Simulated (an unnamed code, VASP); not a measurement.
CdSe: VASP beside the unnamed code

POSCAR

```
CdSe
1.0
    4.4196476438      0.0000000000      0.0000000000
   -2.2098238219      3.8275271353      0.0000000000
    0.0000000000      0.0000000000      6.6358812954
Cd Se
2 2
Direct
    0.6666666667      0.3333333333      0.0000000000
    0.3333333333      0.6666666667      0.5000000000
    0.6666666667      0.3333333333      0.3750000000
    0.3333333333      0.6666666667      0.8750000000
```

The input INCAR.step1:

```
SYSTEM = CdSe
PREC     = Accurate       ! precision mode
ENCUT    = 520            ! plane-wave cutoff, eV
ISMEAR   = 0              ! smearing method
SIGMA    = 0.05           ! smearing width, eV
LREAL    = .False.        ! projectors in reciprocal space
LASPH    = .True.         ! aspherical terms in the spheres
NELM     = 100            ! most SCF steps
NBANDS   = 26             ! bands
GGA      = PE             ! functional
ALGO     = Normal         ! electronic algorithm
EDIFF    = 1E-4           ! SCF threshold, eV
LWAVE    = .True.         ! write WAVECAR
LCHARG   = .False.        ! write CHGCAR
```

Contents of INCAR.step2:

```
SYSTEM = CdSe
PREC     = Accurate       ! precision mode
ENCUT    = 520            ! plane-wave cutoff, eV
EDIFF    = 1E-6           ! SCF threshold, eV
ISMEAR   = 0              ! smearing method
SIGMA    = 0.05           ! smearing width, eV
LREAL    = .False.        ! projectors in reciprocal space
LASPH    = .True.         ! aspherical terms in the spheres
NELM     = 100            ! most SCF steps
ALGO     = Normal         ! electronic algorithm
ISIF     = 2              ! what is computed and relaxed
LWAVE    = .False.        ! write WAVECAR
LCHARG   = .False.        ! write CHGCAR
METAGGA  = R2SCAN         ! meta-GGA
LMIXTAU  = .True.       
NBANDS   = 26             ! bands
ISTART   = 1
```

File KPOINTS:

```
regular mesh
0
Gamma
  12 12 4
  0 0 0
```

Input for the unnamed code:

```yaml
crystal:
  lattice:
    - [4.4196476438, 0.0, 0.0]
    - [-2.2098238219, 3.8275271353, 0.0]
    - [0.0, 0.0, 6.6358812954]
  atoms:
    - { symbol: Cd, position: [0.6666666667, 0.3333333333, 0.0] }
    - { symbol: Cd, position: [0.3333333333, 0.6666666667, 0.5] }
    - { symbol: Se, position: [0.6666666667, 0.3333333333, 0.375] }
    - { symbol: Se, position: [0.3333333333, 0.6666666667, 0.875] }
basis:
  ecutwfc: 500
kpoints:
  mp_grid: { grid: [12, 12, 4] }
hamiltonian:
  xc: r2scan
scf:
  occupations: { method: gaussian, width: 0.05 }
output:
  forces: true
  stress: true
  eigenvalues: true
  write_density: true
  write_potential: true
  elf: true
  volumetric_format: npy
```

Alike in both runs: task single point; functional r2SCAN; k mesh 12 × 12 × 4; occupations gaussian, width 0.05 eV; no spin polarisation.

|  | VASP | unnamed code |
| --- | --- | --- |
| version | VASP 6.6.1 | unnamed code |
| potentials or method | VASP PAW PBE potentials, release 64 (Cd, Se) | scalar-relativistic, plane waves, PAW |
| plane-wave cutoff (eV) | 520 | 500 |
| valence electrons in the cell | 36 | 72 |

|  | VASP | unnamed code | unnamed code less VASP |
| --- | --- | --- | --- |
| gap on the k mesh at the Fermi level (eV) | 1.15 | 1.17 | +0.012 |
| least direct gap on the mesh (eV) | 1.15 | 1.17 | +0.012 |
| pressure (GPa) | 2.6 | 2.3 | -0.30 |
| traceless stress, the component that is largest in VASP (GPa) | 6.55 | 6.41 | -0.143 |
| rms of the force components (eV/Å) | 0.545 | 0.531 | -0.0142 |

VASP's potentials were made for PBE, not for r2SCAN. Atom by atom the forces differ by 0.014 eV/Å (rms over components). VASP's potentials hold 36 valence electrons a cell and the unnamed code's 72, so a difference there can come from the potentials and not from the codes.

Run times:

|  | VASP | unnamed code |
| --- | --- | --- |
| wall time | not given | 82 s |
| run on | 1 core | 1 thread |
| processor | AMD EPYC 9R45 (Zen 5) | Intel Xeon Platinum 8259CL (Skylake/Cascade Lake) |
| launch command | `mpirun -np 1 vasp_std > vasp.out` | `dft run input.yaml --threads 1 --pin off --max-ram 2560MiB --backend cpu --events-out ev --progress --plain --runs-dir out` |

Each time is that of a single run on a host shared with other jobs, which can slow it. A time includes anything else that the run computed. The unnamed code was a development build. These times show the scale of the cost.
